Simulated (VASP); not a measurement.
# LiNbO3 (R3c) in VASP: notebook

The runs below take LiNbO3 through single point, with r2SCAN.

Everything below comes from runs of VASP 6.6.1. Logs are shortened: lines on timing, memory, paths and dates and some standing lists are left out, and cuts for length are marked.

## 1. The cell of the first run

Symmetry: R3c, No. 161, trigonal system. Conventional cell: a = 5.033 Å, b = 5.033 Å, c = 13.601 Å, α = 90.00°, β = 90.00°, γ = 120.00°. Within 2.6 Å of Li (site symmetry 3) lie 6 O at 1.97 to 2.18 Å. Nb (site symmetry 3) has 6 O at 1.87 to 2.10 Å within 2.5 Å. O (site symmetry 1) has 2 Nb at 1.87 to 2.10 Å and 2 Li at 1.97 to 2.18 Å within 2.5 Å.

## 2. Single point, r2SCAN

File POSCAR:

```
LiNbO3
1.0
    2.5162954482      1.4527838527      4.5336849505
   -2.5162954482      1.4527838527      4.5336849505
    0.0000000000     -2.9055677104      4.5336849489
Li Nb O
2 2 6
Direct
    0.2835879060      0.2835879060      0.2835879060
    0.7835879060      0.7835879060      0.7835879060
   -0.0001602890     -0.0001602890     -0.0001602890
    0.4998397110      0.4998397110      0.4998397110
    0.0987852622      0.3743022226      0.7152998983
    0.7152998983      0.0987852622      0.3743022226
    0.3743022226      0.7152998983      0.0987852622
    0.2152998983      0.8743022226      0.5987852622
    0.8743022226      0.5987852622      0.2152998983
    0.5987852622      0.2152998983      0.8743022226
```

File INCAR.step1:

```
PREC = Accurate
ENCUT = 520
ISMEAR = -1
SIGMA = 0.02
LREAL = False
LASPH = True
NELM = 80
NBANDS = 45
GGA = PE
ALGO = Normal
EDIFF = 1E-4
LWAVE = True
LCHARG = False
```

File INCAR.step2:

```
PREC = Accurate
ENCUT = 520
EDIFF = 1E-7
ISMEAR = -1
SIGMA = 0.02
LREAL = False
LASPH = True
NELM = 80
ALGO = Normal
ISIF = 2
LWAVE = False
LCHARG = True
METAGGA = R2SCAN
LMIXTAU = True
LELF = True
LVHAR = True
NBANDS = 45
ISTART = 1
```

File KPOINTS:

```
regular mesh
0
Gamma
  6 6 6
```

Potentials or basis: VASP PAW PBE potentials, release 64 (Li_sv, Nb_sv, O).

Run with:

```sh
cat potpaw_PBE.64/Li_sv/POTCAR potpaw_PBE.64/Nb_sv/POTCAR potpaw_PBE.64/O/POTCAR > POTCAR
cp INCAR.step1 INCAR
mpirun -np 1 vasp_std > vasp.out
cp INCAR.step2 INCAR
mpirun -np 1 vasp_std > vasp.out
```

OUTCAR:

```text
PREC = Accurate
   ENCUT = 520
   EDIFF = 1E-7
   ISMEAR = -1
   LREAL = False
   LASPH = True
   NELM = 80
   ISIF = 2
   METAGGA = R2SCAN
   ISTART = 1

 ion  position               nearest neighbor table
   1  0.284  0.284  0.284-   8 1.97  10 1.97   9 1.97   5 2.18   7 2.18   6 2.18
   2  0.784  0.784  0.784-   7 1.97   6 1.97   5 1.97   9 2.18   8 2.18  10 2.18
   3  1.000  1.000  1.000-   5 1.87   6 1.87   7 1.87   9 2.10   8 2.10  10 2.10
   4  0.500  0.500  0.500-   9 1.87  10 1.87   8 1.87   5 2.10   7 2.10   6 2.10
   5  0.099  0.374  0.715-   3 1.87   2 1.97   4 2.10   1 2.18
   6  0.715  0.099  0.374-   3 1.87   2 1.97   4 2.10   1 2.18
   7  0.374  0.715  0.099-   3 1.87   2 1.97   4 2.10   1 2.18
   8  0.215  0.874  0.599-   4 1.87   1 1.97   3 2.10   2 2.18
   9  0.874  0.599  0.215-   4 1.87   1 1.97   3 2.10   2 2.18
  10  0.599  0.215  0.874-   4 1.87   1 1.97   3 2.10   2 2.18

  LATTYP: Found a trigonal (rhomboedric) cell.
 ALAT       =     5.3848512455
 COS(alpha) =     0.5632772274

  Lattice vectors:

 A1 = (   2.5162954482,   1.4527838527,   4.5336849505)
 A2 = (  -2.5162954482,   1.4527838527,   4.5336849505)
 A3 = (   0.0000000000,  -2.9055677104,   4.5336849489)

Analysis of symmetry for initial positions (statically):
=====================================================================
 Subroutine PRICEL returns:
 Original cell was already a primitive cell.

 Routine SETGRP: Setting up the symmetry group for a
 trigonal (rhombohedral) supercell.

 Subroutine GETGRP returns: Found  6 space group operations
 (whereof  3 operations were pure point group operations)
 out of a pool of 12 trial point group operations.

The static configuration has the point symmetry C_3 .
 The point group associated with its full space group is C_3v.

Analysis of symmetry for dynamics (positions and initial velocities):
=====================================================================
 Subroutine PRICEL returns:
 Original cell was already a primitive cell.

 Routine SETGRP: Setting up the symmetry group for a
 trigonal (rhombohedral) supercell.

 Subroutine GETGRP returns: Found  6 space group operations
 (whereof  3 operations were pure point group operations)
 out of a pool of 12 trial point group operations.

The dynamic configuration has the point symmetry C_3 .
 The point group associated with its full space group is C_3v.

 Subroutine INISYM returns: Found  6 space group operations
 (whereof  3 operations are pure point group operations),
 and found     1 'primitive' translations

----------------------------------------------------------------------------------------

                                     Primitive cell

  volume of cell :      99.4409

  direct lattice vectors                    reciprocal lattice vectors
     2.516295448  1.452783853  4.533684950     0.198704806  0.114722273  0.073523709
    -2.516295448  1.452783853  4.533684950    -0.198704806  0.114722273  0.073523709
     0.000000000 -2.905567710  4.533684949     0.000000000 -0.229444547  0.073523709

  length of vectors
     5.384851245  5.384851245  5.384851245     0.240936788  0.240936788  0.240936788

  position of ions in fractional coordinates (direct lattice)
     0.283587906  0.283587906  0.283587906
     0.783587906  0.783587906  0.783587906
     0.999839711  0.999839711  0.999839711
     0.499839711  0.499839711  0.499839711
     0.098785262  0.374302223  0.715299898
     0.715299898  0.098785262  0.374302223
     0.374302223  0.715299898  0.098785262
     0.215299898  0.874302223  0.598785262
     0.874302223  0.598785262  0.215299898
     0.598785262  0.215299898  0.874302223

  ion indices of the primitive-cell ions
   primitive index   ion index
                 1           1
                 2           2
                 3           3
                 4           4
                 5           5
                 6           6
                 7           7
                 8           8
                 9           9
                10          10

----------------------------------------------------------------------------------------

 KPOINTS: regular mesh

Automatic generation of k-mesh.
 Grid dimensions read from file:
 generate k-points for:    6    6    6

 Generating k-lattice:

  Cartesian coordinates                     Fractional coordinates (reciprocal lattice)
     0.033117468  0.019120379  0.012253952     0.166666667  0.000000000  0.000000000
    -0.033117468  0.019120379  0.012253952     0.000000000  0.166666667  0.000000000
     0.000000000 -0.038240758  0.012253951    -0.000000000 -0.000000000  0.166666667

  Length of vectors
     0.040156131  0.040156131  0.040156131

  Shift w.r.t. Gamma in fractional coordinates (k-lattice)
     0.000000000  0.000000000  0.000000000

 Subroutine IBZKPT returns following result:
 ===========================================

 Found     32 irreducible k-points:

 Following reciprocal coordinates:
            Coordinates               Weight
  0.000000  0.000000  0.000000      1.000000
  0.166667  0.000000  0.000000      6.000000
  0.333333  0.000000  0.000000      6.000000
  0.500000  0.000000  0.000000      3.000000
  0.166667  0.166667  0.000000      6.000000
  0.333333  0.166667  0.000000     12.000000
[... 16 lines left out ...]
  0.500000  0.500000  0.166667      6.000000
 -0.333333  0.500000  0.166667     12.000000
 [... further k-points ...]
   k-points           NKPTS =     32   k-points in BZ     NKDIM =     32   number of bands    NBANDS=     45
   number of dos      NEDOS =    301   number of ions     NIONS =     10
   total plane-waves  NPLWV =  64000
   dimension x,y,z NGX =    40 NGY =   40 NGZ =   40
   dimension x,y,z NGXF=    80 NGYF=   80 NGZF=   80
   ions per type =               2   2   6
   NGX,Y,Z   is equivalent  to a cutoff of  12.35, 12.35, 12.35 a.u.
   NGXF,Y,Z  is equivalent  to a cutoff of  24.70, 24.70, 24.70 a.u.
 SYSTEM =  unknown system
   PREC   = accura    normal or accurate (medium, high low for compatibility)
   ISTART =      1    job   : 0-new  1-cont  2-samecut
   ICHARG =      0    charge: 1-file 2-atom 10-const
   ISPIN  =      1    spin polarized calculation?
   LNONCOLLINEAR =      F non collinear calculations
   LSORBIT =      F    spin-orbit coupling
   LASPH  =      T    aspherical Exc in radial PAW
   ENCUT  =  520.0 eV  38.22 Ry    6.18 a.u.  10.01 10.01 10.01*2*pi/ulx,y,z
   NELM   =     80;   NELMIN=  2; NELMDL=  0     # of ELM steps
   EDIFF  = 0.1E-06   stopping-criterion for ELM
   LREAL  =      F    real-space projection
   EDIFFG = 0.1E-05   stopping-criterion for IOM
   NSW    =      0    number of steps for IOM
   IBRION =     -1    ionic relax: 0-MD 1-quasi-New 2-CG
   NFREE  =      0    steps in history (QN), initial steepest desc. (CG)
   ISIF   =      2    stress and relaxation
   ISYM   =      2    0-nonsym 1-usesym 2-fastsym
   POTIM  = 0.5000    time-step for ionic-motion
   TEBEG  =    0.0;   TEEND  =   0.0 temperature during run
   PSTRESS=    0.0 pullay stress
   NELECT =      68.0000    total number of electrons
   NUPDOWN=      -1.0000    fix difference up-down
   EMIN   =  10.00;   EMAX   =-10.00  energy-range for DOS
   EFERMI =   0.00;   METHOD = LEGACY
   ISMEAR =    -1;   SIGMA  =   0.02  broadening in eV -4-tet -1-fermi 0-gaus
   EFERMI_NEDOS =   21; number of points for ismear=-14 and -15
   IALGO  =     38    algorithm
   IMIX   =      4    mixing-type and parameters
     AMIX     =   0.40;   BMIX     =  1.00
     AMIX_MAG =   1.60;   BMIX_MAG =  1.00
  volume/ion in A,a.u.               =       9.94        67.11
  Fermi-wavevector in a.u.,A,eV,Ry     =   1.442302  2.725555 28.303297  2.080234
  Thomas-Fermi vector in A             =   2.560837
   LORBIT       =      0    0 simple, 1 ext, 2 COOP (PROOUT), +10 PAW based schemes
   METAGGA = R2SCAN    functional components
   LHFCALC =     F    Hartree Fock is set to
   AEXX    =    0.0000 exact exchange contribution
   IVDW    =     0    specifies the selected vdW correction
   LEPSILON=     F    determine dielectric tensor
   LRPA    =     F    only Hartree local field effects (RPA)
 non-spin polarized calculation
  energy-cutoff  :      520.00
  volume of cell :       99.44
 maximum number of plane-waves:      2704
   NGX = 19   NGY = 19   NGZ = 19

 number of electron      67.9999980 magnetization

 Free energy of the ion-electron system (eV)
  ---------------------------------------------------
  ext. energy  EPLUGINS =         0.00000000
  ---------------------------------------------------
  free energy    TOTEN  =      -118.48622020 eV

  energy without entropy =     -118.48622020  energy(sigma->0) =     -118.48622020

 E-fermi :   4.3237     XC(G=0): -11.8867

 val. band max:        3.7651564798   @ k =   0.1667   0.1667   0.1667
 cond. band min:       7.8587021590   @ k =  -0.3333   0.3333   0.0000
 fundamental gap:      4.0935456792
 Fermi energy:         4.3236598953

 k-point     1 :       0.0000    0.0000    0.0000
  band No.  band energies     occupation
      1     -52.0048      2.00000
      2     -51.9822      2.00000
      3     -39.7198      2.00000
      4     -39.7157      2.00000
      5     -27.6453      2.00000
      6     -27.6453      2.00000
[... 37 lines left out ...]
     44      14.5089      0.00000
     45      14.5089      0.00000

 k-point     2 :       0.1667    0.0000    0.0000
  band No.  band energies     occupation
      1     -52.0033      2.00000
      2     -51.9837      2.00000
      3     -39.7196      2.00000
      4     -39.7160      2.00000
      5     -27.6344      2.00000
      6     -27.6320      2.00000
[... 37 lines left out ...]
     44      14.4348      0.00000
     45      14.4789      0.00000

 k-point     3 :       0.3333    0.0000    0.0000
  band No.  band energies     occupation
      1     -51.9991      2.00000
      2     -51.9878      2.00000
      3     -39.7189      2.00000
      4     -39.7168      2.00000
      5     -27.6013      2.00000
      6     -27.5948      2.00000
[... 997 lines left out ...]
     44      14.3033      0.00000
     45      15.1270      0.00000

 k-point    24 :      -0.3333    0.5000    0.1667
  band No.  band energies     occupation
      1     -51.9953      2.00000
      2     -51.9915      2.00000
      3     -39.7183      2.00000
      4     -39.7176      2.00000
      5     -27.6529      2.00000
      6     -27.6496      2.00000
[... 37 lines left out ...]
     44      14.2388      0.00000
     45      15.5252      0.00000

 [... further k-points ...]
[... 5 lines left out ...]
  --------------------------------------------------------------------------------------
  -------------------------------------------------------------------------------------
  Total        5.0336800      5.0336800      5.5101571      0.0000000     -0.0000000      0.0000000
  in kB       81.1018872     81.1018872     88.7788139      0.0000000     -0.0000000      0.0000000
  external PRESSURE =      83.6608628 kB  Pullay stress =       0.0000000 kB

 VOLUME and BASIS-vectors are now :
 -----------------------------------------------------------------------------
  energy-cutoff  :      520.00
  volume of cell :       99.44
      direct lattice vectors                 reciprocal lattice vectors
     2.516295448  1.452783853  4.533684950     0.198704806  0.114722273  0.073523709
    -2.516295448  1.452783853  4.533684950    -0.198704806  0.114722273  0.073523709
     0.000000000 -2.905567710  4.533684949     0.000000000 -0.229444547  0.073523709

 POSITION                                       TOTAL-FORCE (eV/Angst)
 -----------------------------------------------------------------------------------
      0.00000     -0.00000      3.85709         0.000000     -0.000000      0.041347
      0.00000     -0.00000     10.65762         0.000000     -0.000000      0.041347
      0.00000     -0.00000     13.59887         0.000000      0.000000     -0.049916
      0.00000     -0.00000      6.79835         0.000000      0.000000     -0.049916
     -0.69328     -1.39106      5.38777         0.000844      0.017808      0.002856
      1.55133      0.09513      5.38777        -0.015844     -0.008173      0.002856
     -0.85805      1.29593      5.38777         0.015000     -0.009635      0.002856
     -1.65824     -0.15685      7.65462        -0.015000     -0.009635      0.002856
      0.69328      1.51451      7.65462        -0.000844      0.017808      0.002856
      0.96496     -1.35765      7.65462         0.015844     -0.008173      0.002856
 -----------------------------------------------------------------------------------
    total drift:                                0.000000      0.000001      0.051436

  FREE ENERGIE OF THE ION-ELECTRON SYSTEM (eV)
  ---------------------------------------------------
  free  energy   TOTEN  =      -118.4862201953 eV

  energy  without entropy=     -118.4862201953  energy(sigma->0) =     -118.48622020
```

Run time: 19 min. Hardware: 1 thread of Intel Xeon 8259CL, shared host; peak memory 0.33 GiB.

What came out:

```yaml
Free_energy: -118.4862 eV
Largest_force: 0.050 eV/Å
Band_gap_on_the_k_mesh: 4.09 eV (least direct gap 4.17 eV)
```

Forces in eV/Å, atoms in the order of the input:
```
Li   0.000  0.000  0.041
Li   0.000  0.000  0.041
Nb   0.000  0.000 -0.050
Nb   0.000  0.000 -0.050
O    0.001  0.018  0.003
O   -0.016 -0.008  0.003
O    0.015 -0.010  0.003
O   -0.015 -0.010  0.003
O   -0.001  0.018  0.003
O    0.016 -0.008  0.003
```

Caveat: the cutoff is under 1.25 times the usual one of these potentials, so pressure, stress and relaxed cells hold a basis-set (Pulay) error; the PAW data sets were made with another functional, which shifts forces and pressure a little. r2SCAN opens gaps a little over a GGA but as a rule still falls short of measured ones.

## 3. Single point, r2SCAN

This run uses another cell than the first one, of 10.16 Å³/atom.

File POSCAR:

```
LiNbO3
1.0
    2.5340164260      1.4630150640      4.5656133605
   -2.5340164260      1.4630150640      4.5656133605
    0.0000000000     -2.9260301330      4.5656133589
Li Nb O
2 2 6
Direct
    0.2830954088      0.2830954088      0.2830954088
    0.7830954088      0.7830954088      0.7830954088
   -0.0000336684     -0.0000336684     -0.0000336684
    0.4999663316      0.4999663316      0.4999663316
    0.1018888065      0.3701935281      0.7166709251
    0.7166709251      0.1018888065      0.3701935281
    0.3701935281      0.7166709251      0.1018888065
    0.2166709251      0.8701935281      0.6018888065
    0.8701935281      0.6018888065      0.2166709251
    0.6018888065      0.2166709251      0.8701935281
```

File INCAR.step1:

```
SYSTEM = LiNbO3
  PREC = Accurate
  ENCUT = 520
  ISMEAR = -1
  SIGMA = 0.02
  LREAL = .FALSE.
  LASPH = .TRUE.
  NELM = 100
  NBANDS = 45
  GGA = PE
  ALGO = Normal
  EDIFF = 1E-4
  LWAVE = .TRUE.
  LCHARG = .FALSE.
```

File INCAR.step2:

```
SYSTEM = LiNbO3
  PREC = Accurate
  ENCUT = 520
  EDIFF = 1E-6
  ISMEAR = -1
  SIGMA = 0.02
  LREAL = .FALSE.
  LASPH = .TRUE.
  NELM = 100
  ALGO = Normal
  ISIF = 2
  LWAVE = .FALSE.
  LCHARG = .TRUE.
  METAGGA = R2SCAN
  LMIXTAU = .TRUE.
  LELF = .TRUE.
  LVHAR = .TRUE.
  NBANDS = 45
  ISTART = 1
```

File KPOINTS:

```
Automatic mesh
0
G
  6 6 6
  0 0 0
```

Potentials or basis: VASP PAW PBE potentials, release 64 (Li_sv, Nb_sv, O).

Run with:

```sh
cat potpaw_PBE.64/Li_sv/POTCAR potpaw_PBE.64/Nb_sv/POTCAR potpaw_PBE.64/O/POTCAR > POTCAR
cp INCAR.step1 INCAR
mpirun -np 1 vasp_std > vasp.out
cp INCAR.step2 INCAR
mpirun -np 1 vasp_std > vasp.out
```

It took 16 min on 1 thread of Intel Xeon 8259CL, shared host; peak memory 0.33 GiB.

Results (log left out):

```yaml
Free_energy: -118.5788 eV
Largest_force: 0.061 eV/Å
Band_gap_on_the_k_mesh: 4.08 eV (least direct gap 4.16 eV)
```

Forces on the atoms (eV/Å):
```
Li   0.000  0.000  0.036
Li   0.000  0.000  0.036
Nb   0.000  0.000 -0.061
Nb   0.000  0.000 -0.061
O   -0.005  0.012  0.008
O   -0.008 -0.010  0.008
O    0.013 -0.002  0.008
O   -0.013 -0.002  0.008
O    0.005  0.012  0.008
O    0.008 -0.010  0.008
```

Levels at points of the mesh, in eV from the valence-band top:
| k point | band 30 | band 31 | band 32 | band 33 | band 34 | band 35 | band 36 | band 37 | band 38 | band 39 |
| --- | --- | --- | --- | --- | --- | --- | --- | --- | --- | --- |
| (0.00, 0.00, 0.00) | -0.72 | -0.57 | -0.53 | -0.02 | -0.02 | 4.16 | 4.16 | 4.58 | 5.63 | 5.63 |
| (0.50, 0.00, 0.00) | -0.47 | -0.27 | -0.27 | -0.15 | -0.15 | 4.34 | 4.34 | 5.26 | 5.26 | 5.52 |
| (0.50, 0.50, 0.00) | -0.94 | -0.68 | -0.63 | -0.42 | -0.24 | 4.23 | 4.59 | 5.08 | 5.12 | 5.79 |
| (0.50, 0.50, 0.50) | -0.69 | -0.30 | -0.30 | -0.30 | -0.30 | 5.19 | 5.19 | 5.39 | 5.39 | 5.39 |

Caveat: the cutoff is under 1.25 times the usual one of these potentials, so pressure, stress and relaxed cells hold a basis-set (Pulay) error; the PAW data sets were made with another functional, which shifts forces and pressure a little.

[end of part 1 of 2]
